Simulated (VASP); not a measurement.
Wanted: the native input for a VASP 6.6.1 run.

| Quantity | Value |
| --- | --- |
| Task | single point |
| Functional | PBEsol |
| Potentials or basis | VASP PAW PBE potentials, release 64 (Pd) |
| Cutoff | 500 eV |
| k mesh | 10 × 10 × 3 |
| Occupations | fermi-dirac, width 0.1 eV |
| Spin | no spin polarisation |
| Dipole correction | no |
| Further INCAR settings | ALGO = Normal; EDIFF = 1e-06; NBANDS = 28 |

The structure of Pd lies in POSCAR:

```
Pd
1.0
    2.7625620000      0.0000000000      0.0000000000
   -1.3812810000      2.3924490000      0.0000000000
    0.0000000000      0.0000000000      9.1183940000
Pd
4
Direct
    0.0000000000      0.0000000000      0.0000000000
    0.3333333333      0.6666666667      0.2500000000
    0.0000000000      0.0000000000      0.5000000000
    0.6666666667      0.3333333333      0.7500000000
```

This isn't the form of Pd at room conditions, which is fcc.

These files were run (other wordings do the same):

INCAR

```
SYSTEM = Pd
ALGO = Normal ; EDIFF = 1E-6
ENCUT = 500 ; GGA = PS
GGA_COMPAT = .False. ; ISIF = 2
ISMEAR = -1 ; LASPH = .True.
LCHARG = .False. ; LREAL = .False.
LWAVE = .False. ; NBANDS = 28
NELM = 120 ; PREC = Accurate
SIGMA = 0.1
```

KPOINTS

```
k-points
0
Gamma
  10 10 3
  0 0 0
```

Potentials or basis: VASP PAW PBE potentials, release 64 (Pd).

Run with:

```bash
$ cat potpaw_PBE.64/Pd/POTCAR > POTCAR
$ mpirun -np 1 vasp_std > vasp.out
```

Results of the run:

```
Pressure               : -6.0 GPa
Band gap on the k mesh : zero (bands 20 and 21 overlap by 0.89 eV)
```

Caveat: the cell stands under tension; the PAW data sets were made with another functional, which shifts forces and pressure a little.

Wall time 31 s on 1 thread of Intel Xeon 8481C (shared host), peak memory 0.18 GiB.
